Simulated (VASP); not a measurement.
# Al6SiN6Cl2: single point with LDA

Al6SiN6Cl2, a slab with vacuum:

```
CELL_PARAMETERS angstrom
5.38668 0.00000 0.00000
-2.69334 5.21713 0.00000
0.00000 0.00000 17.27782
ATOMIC_POSITIONS crystal
Al 0.66666 0.00000 0.05788
Al 0.17315 0.46391 0.03788
Al 0.11095 0.91340 0.13130
Al 0.63196 0.41868 0.13356
Al 0.42027 0.70499 0.16500
Al 0.02439 0.27170 0.18900
N 0.53970 0.65873 0.05288
N 0.02401 0.16110 0.08301
N 0.00172 0.55933 0.11570
N 0.47344 0.04650 0.12712
N 0.37581 0.43332 0.20780
N 0.85909 0.90397 0.20978
Si 0.62845 0.93590 0.27652
Cl 0.76532 0.85829 0.37282
Cl 0.70515 0.33595 0.26871
```

| Item | Value |
| --- | --- |
| Program | VASP 6.6.1 |
| Task | single point |
| Functional | LDA |
| Potentials or basis | VASP PAW LDA potentials, release 64 (Al, N, Si, Cl) |
| Cutoff | 520 eV |
| k mesh | 2 × 2 × 1 |
| Occupations | fermi-dirac, width 0.05 eV |
| Spin | no spin polarisation |
| Dipole correction | no |
| Further INCAR settings | ALGO = Normal; EDIFF = 1e-06; NBANDS = 46; NELMDL = -8 |

* Largest force: 3.926 eV/Å
* Band gap on the k mesh: 0.30 eV (least direct gap 0.39 eV)

Forces in eV/Å, atoms in the order of the input:
```
Al   2.302 -0.997 -2.406
Al   0.109  0.068  0.516
Al  -3.245 -0.502  0.056
Al  -2.022 -0.878  0.036
Al  -0.524  3.785 -0.903
Al  -1.253 -1.368 -0.498
N   -0.041 -1.076  0.638
N    1.767 -1.680 -1.540
N    0.196  2.081  0.671
N   -0.642  1.643  0.901
N    1.028 -1.314 -0.107
N   -1.091  1.397 -0.445
Si   0.366 -1.018 -0.916
Cl   0.537 -0.084  2.306
Cl   2.513 -0.058  1.690
```

Levels at points of the mesh, in eV from the valence-band top:
```csv
k point,band 31,band 32,band 33,band 34,band 35,band 36
"(0.00, 0.00, 0.00)",-1.39,-1.07,-0.81,0.30,1.78,2.88
"(0.50, 0.00, 0.00)",-1.32,-0.88,0.00,0.39,1.13,3.46
"(0.50, 0.50, 0.00)",-1.35,-0.89,-0.44,0.31,1.70,2.78
"(0.00, 0.50, 0.00)",-1.46,-0.93,-0.35,0.41,1.27,3.29
```

Wall time 4.6 min on 1 thread of Intel Xeon 8481C, on a shared host, peak memory 0.48 GiB.

Caveat: the k points lie up to 0.66 Å⁻¹ apart; there is no dipole correction, which matters where the two faces differ.
